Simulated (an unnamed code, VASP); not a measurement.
# Li2CO3 in VASP and in the unnamed code

```
Li C O
1.0
     4.17965   -2.48625    0.00000
     4.17965    2.48625    0.00000
    -2.60250    0.00000    5.62459
Li C O
4 2 6
Direct
  0.75041 0.64484 0.33578
  0.35516 0.24959 0.16422
  0.24959 0.35516 0.66422
  0.64484 0.75041 0.83578
  0.93295 0.06705 0.75000
  0.06705 0.93295 0.25000
  0.67558 0.32442 0.75000
  0.32442 0.67558 0.25000
  0.21163 0.08328 0.81273
  0.91672 0.78837 0.68727
  0.78837 0.91672 0.18727
  0.08328 0.21163 0.31273
```

Alike in both runs: task electric field gradients; functional r2SCAN; k mesh 5 × 5 × 4; occupations fermi-dirac, width 0.02 eV; no spin polarisation.

|  | VASP | unnamed code |
| --- | --- | --- |
| version | VASP 6.6.1 | unnamed code |
| potentials or method | VASP PAW PBE potentials, release 64 (Li_sv, C, O) | plane-wave PAW, scalar-relativistic |
| plane-wave cutoff (eV) | 520 | 500 |
| valence electrons in the cell | 56 | 56 |

The unnamed code gave:

| Item | Value |
| --- | --- |
| gap on the k mesh at the Fermi level (eV) | 5.80 |
| rms of the force components (eV/Å) | 0.200 |
| size of Vzz on the site where it differs most (V/Å²) | 31.3 |

**Question.** What did VASP give for the same quantities?

**Answer.** gap on the k mesh at the Fermi level (eV): 5.76; rms of the force components (eV/Å): 0.063; size of Vzz on the site where it differs most (V/Å²): 41.3.

VASP's potentials were made for PBE, not for r2SCAN. Atom by atom the forces differ by 0.138 eV/Å (rms over components). With one functional, cell and mesh, what is left measures potentials, basis and numerics.

Noted on VASP's run: the cutoff is under 1.25 times that of the potentials, so the pressure is a little rough.

How long it took:

|  | VASP | unnamed code |
| --- | --- | --- |
| wall time | not given | 14 s |
| run on | 1 core | 1 thread |
| processor | AMD EPYC 9R45 (Zen 5) | Intel Xeon 6975P-C (Granite Rapids) |
| launch command | `mpirun -np 1 vasp_std > vasp.out` | `dft run input.yaml --threads 1 --pin off --max-ram 2560MiB --backend cpu --events-out ev --progress --plain --runs-dir out` |

Each run was timed once on a host shared with other jobs, which can slow it. A time includes anything else that the run computed. The unnamed code was a development build. These times show the scale of the cost.
